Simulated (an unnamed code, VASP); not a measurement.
HfB3N: VASP beside the unnamed code

```
Hf B N
1.0
     3.14057    1.81321    1.46644
    -3.14057    1.81321    1.46644
     0.00000   -3.62642    1.46644
Hf B N
1 3 1
Cartesian
  0.0000 0.0000 0.0000
  -0.7625 1.3206 2.1997
  -0.7625 -1.3206 2.1997
  1.5249 0.0000 2.1997
  0.0000 0.0000 2.1997
```

Change from the starting cell: species swapped into the NaNO3 type (R32, No. 155).

Alike in both runs: functional PBE; k mesh 6 × 6 × 6; occupations gaussian, width 0.1 eV; no spin polarisation.

The unnamed code relaxed the structure, and its values are those at the end. VASP's run is a single point on that final structure, the one shown.

|  | VASP | unnamed code |
| --- | --- | --- |
| version | VASP 6.6.1 | unnamed code |
| potentials or method | VASP PAW PBE potentials, release 64 (Hf_pv, B, N), cutoff 600 eV | scalar-relativistic, plane waves, PAW |
| valence electrons in the cell | 24 | 40 |

```csv
,VASP,unnamed code,unnamed code less VASP
gap on the k mesh at the Fermi level (eV),none,none,-
pressure (GPa),-0.6,0.2,+0.77
rms of the force components (eV/Å),0.008,0.002,-0.0063
```

A gap of «none» marks a metal or a gap that the smearing closes. VASP's potentials hold 24 valence electrons a cell and the unnamed code's 40, so a difference there can come from the potentials and not from the codes.

Spin-orbit coupling is off throughout.

Run times:

- unnamed code: 245 s of wall time on 1 thread of an Arm Neoverse N1, started by `dft run input.yaml --threads 1 --pin off --max-ram 2560MiB --backend cpu --events-out ev --progress --plain --runs-dir out`.

Each run was timed once on a shared host, so it is rough. The unnamed code's time covers its whole relaxation, of 19 steps. The unnamed code was a development build. These times show the scale of the cost.
